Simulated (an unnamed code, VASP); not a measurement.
**BaTe: VASP beside the unnamed code**

POSCAR

```
BaTe
1.0
    0.0000000000      3.3871134044      3.3871134044
    3.3871134044      0.0000000000      3.3871134044
    3.3871134044      3.3871134044      0.0000000000
Ba Te
1 1
Direct
    0.0000000000      0.0000000000      0.0000000000
    0.5000000000      0.5000000000      0.5000000000
```

File INCAR.step1:

```
SYSTEM = BaTe
PREC = Accurate
ENCUT = 520
EDIFF = 1E-5
ISMEAR = -1
SIGMA = 0.05
LREAL = .FALSE.
LASPH = .TRUE.
NELM = 80
ALGO = Normal
ISIF = 2
LWAVE = .TRUE.
LCHARG = .FALSE.
NBANDS = 15
GGA = PE
```

INCAR.step2

```
SYSTEM = BaTe
PREC = Accurate
ENCUT = 520
EDIFF = 1E-6
ISMEAR = -1
SIGMA = 0.05
LREAL = .FALSE.
LASPH = .TRUE.
NELM = 80
ALGO = Normal
ISIF = 2
LWAVE = .FALSE.
LCHARG = .FALSE.
GGA = PE
LHFCALC = .TRUE.
HFSCREEN = 0.2079
PRECFOCK = Normal
NBANDS = 15
ISTART = 1
```

KPOINTS

```
Automatic mesh
0
G
  4 4 4
  0 0 0
```

Contents of input:

```
crystal:
  lattice:
    - [0.0, 3.3871134044, 3.3871134044]
    - [3.3871134044, 0.0, 3.3871134044]
    - [3.3871134044, 3.3871134044, 0.0]
  atoms:
    - { symbol: Ba, position: [0.0, 0.0, 0.0] }
    - { symbol: Te, position: [0.5, 0.5, 0.5] }
hamiltonian:
  xc: hse06
  pseudopotentials: { kind: paw }
kpoints:
  mp_grid: { grid: [4, 4, 4] }
scf:
  occupations: { method: fermi_dirac, width: 0.05 }
output:
  forces: true
  stress: true
  eigenvalues: true
```

Alike in both runs: task single point; functional HSE06; k mesh 4 × 4 × 4; occupations fermi-dirac, width 0.05 eV; no spin polarisation.

|  | VASP | unnamed code |
| --- | --- | --- |
| version | VASP 6.6.1 | unnamed code |
| potentials or method | VASP PAW PBE potentials, release 64 (Ba_sv, Te) | unnamed-code PAW |
| plane-wave cutoff (eV) | 520 | 420 |
| valence electrons in the cell | 16 | 26 |

```csv
,VASP,unnamed code,unnamed code less VASP
gap on the k mesh at the Fermi level (eV),1.98,2.05,+0.073
least direct gap on the mesh (eV),2.40,2.44,+0.039
pressure (GPa),5.0,4.6,-0.34
```

VASP's potentials hold 16 valence electrons a cell and the unnamed code's 26, so a difference there can come from the potentials and not from the codes.

Spin-orbit coupling is off throughout.

Run times:

|  | VASP | unnamed code |
| --- | --- | --- |
| wall time | not given | 22 s |
| run on | 1 core | 2 threads |
| processor | Intel Xeon Platinum 8375C (Ice Lake) | AMD EPYC 7R13 (Zen 3) |
| GPUs | none | 1 NVIDIA H100 GPU |
| launch command | `mpirun -np 1 vasp_std > vasp.out` | not recorded |

Each time is that of a single run on a shared host, so it is rough. A time includes anything else that the run computed. The unnamed code was a development build.
